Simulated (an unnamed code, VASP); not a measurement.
## CuI: VASP beside the unnamed code

```
Cu I
1.0
     0.00000    3.13251    2.84676
     3.13251    0.00000    2.84676
     3.13251    3.13251    0.00000
Cu I
1 1
Direct
  0.00000 0.00000 0.00000
  0.25000 0.25000 0.25000
```

Change from the starting cell: epitaxial_xy strain +4.0%.

Alike in both runs: task single point; functional r2SCAN; k mesh 8 × 8 × 8; no spin polarisation.

```csv
,VASP,unnamed code
version,VASP 6.6.1,unnamed code
potentials or method,"VASP PAW PBE potentials, release 64 (Cu, I)","plane waves, PAW"
plane-wave cutoff (eV),520,500
occupations,"gaussian, width 0.01 eV",fixed
valence electrons in the cell,18,36
```

|  | VASP | unnamed code | unnamed code less VASP |
| --- | --- | --- | --- |
| gap on the k mesh at the Fermi level (eV) | 1.53 | 1.53 | -0.003 |
| pressure (GPa) | -1.1 | -1.0 | +0.05 |
| traceless stress, the component that is largest in VASP (GPa) | 1.01 | 1.01 | -0.003 |

VASP's potentials were made for PBE, not for r2SCAN. VASP's potentials hold 18 valence electrons a cell and the unnamed code's 36, so a difference there can come from the potentials and not from the codes.

Spin-orbit coupling is off throughout.

Cost of the runs:

- unnamed code: 5.5 s of wall time on 4 threads of an AMD EPYC 7R43 (Zen 3), started by `dft run input.yaml --threads 4 --pin off --max-ram 4608MiB --backend cpu --events-out ev --progress --plain --runs-dir out`.

Each time is that of a single run on a shared host, so it is rough. A time includes anything else that the run computed. The unnamed code was a development build.
